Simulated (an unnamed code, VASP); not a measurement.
SnSe2 in VASP and in the unnamed code

```
Sn Se
1.0
     3.82516    0.00000    0.00000
    -1.91258    3.31269    0.00000
     0.00000    0.00000    6.22706
Sn Se
1 2
Direct
  0.00000 0.00000 0.00000
  0.33333 0.66667 0.25308
  0.66667 0.33333 0.74692
```

Alike in both runs: task single point; functional PBE-based global hybrid with a share of 0.75 of exact exchange; k mesh 6 × 6 × 2; no spin polarisation.

```csv
,VASP,unnamed code
version,VASP 6.6.1,unnamed code
potentials or method,"VASP PAW PBE potentials, release 64 (Sn_d, Se)",plane waves
plane-wave cutoff (eV),520,420
occupations,"gaussian, width 0.01 eV",fixed
valence electrons in the cell,26,46
```

```csv
,VASP,unnamed code,unnamed code less VASP
gap on the k mesh at the Fermi level (eV),5.11,5.02,-0.090
pressure (GPa),-6.2,-5.5,+0.71
"traceless stress, the component that is largest in VASP (GPa)",-0.31,-0.40,-0.093
rms of the force components (eV/Å),0.549,0.526,-0.0237
```

VASP's potentials were made for PBE, not for PBE-based global hybrid. Atom by atom the forces differ by 0.024 eV/Å (rms over components). VASP's potentials hold 26 valence electrons a cell and the unnamed code's 46, so a difference there can come from the potentials and not from the codes. The unnamed code's warnings: stress exchange threshold loose, stress scf threshold loose.

The k mesh is coarse, so the values compare programs but aren't converged.

Cost of the runs:

|  | VASP | unnamed code |
| --- | --- | --- |
| wall time | not given | 20 s |
| run on | 1 core | 4 threads |
| processor | Intel Xeon 8259CL | Arm Neoverse V1 |
| launch command | `mpirun -np 1 vasp_std > vasp.out` | `dft run input.yaml --threads 4 --pin off --max-ram 3686MiB --backend cpu --events-out ev --progress --plain --runs-dir out` |

Each time is that of a single run on a host shared with other jobs, which can slow it. A run may also have computed things that aren't shown. The unnamed code was a development build.
